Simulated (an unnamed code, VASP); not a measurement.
# One calculation of SnO2, two programs

```
CELL_PARAMETERS angstrom
1.61709 0.93363 4.80059
-1.61709 0.93363 4.80059
0.00000 -1.86726 4.80059
ATOMIC_POSITIONS crystal
Sn 0.50000 0.50000 0.50000
O 0.76283 0.76283 0.76283
O 0.23717 0.23717 0.23717
```

Alike in both runs: task relaxation of cell and atoms; functional LDA; k mesh 10 × 10 × 10; occupations fermi-dirac, width 0.05 eV; no spin polarisation.

|  | VASP | unnamed code |
| --- | --- | --- |
| version | VASP 6.6.1 | unnamed code |
| potentials or method | VASP PAW LDA potentials, release 64 (Sn_d, O) | unnamed-code PAW |
| plane-wave cutoff (eV) | 600 | 420 |
| valence electrons in the cell | 26 | 26 |

The unnamed code gave:

| Item | Value |
| --- | --- |
| gap on the k mesh at the Fermi level, each at its own relaxed structure (eV) | 1.56 |
| relaxed volume (Å³/atom) | 12.12 |
| relaxed cell length with the largest relative difference (Å) | 4.482 |

Question: What did VASP give for the same quantities?

Answer: gap on the k mesh at the Fermi level, each at its own relaxed structure (eV): 1.46; relaxed volume (Å³/atom): 12.07; relaxed cell length with the largest relative difference (Å): 4.442.

LDA's correlation is that of Perdew and Zunger in VASP and of Perdew and Wang (1992) in the unnamed code.

Noted on VASP's run: the volume moved by over 15 %. Noted on the unnamed code's run: Pulay correction over one GPa; the volume moved by over 15 %; the plane-wave basis is chosen anew once the cell has moved, so the energies of steps on either side of that aren't comparable.

How long it took:

|  | VASP | unnamed code |
| --- | --- | --- |
| wall time | not given | 29 s |
| run on | 1 core | 2 threads |
| processor | Intel Xeon Platinum 8375C (Ice Lake) | Arm Neoverse V2 |
| launch command | `mpirun -np 1 vasp_std > vasp.out` | `dft run input.yaml --threads 2 --pin off --max-ram 5632MiB --backend cpu --events-out ev --progress --plain --runs-dir out` |

Each run was timed once on a shared host, so it is rough. The unnamed code's time covers its whole relaxation, of 15 steps. The unnamed code was a development build.
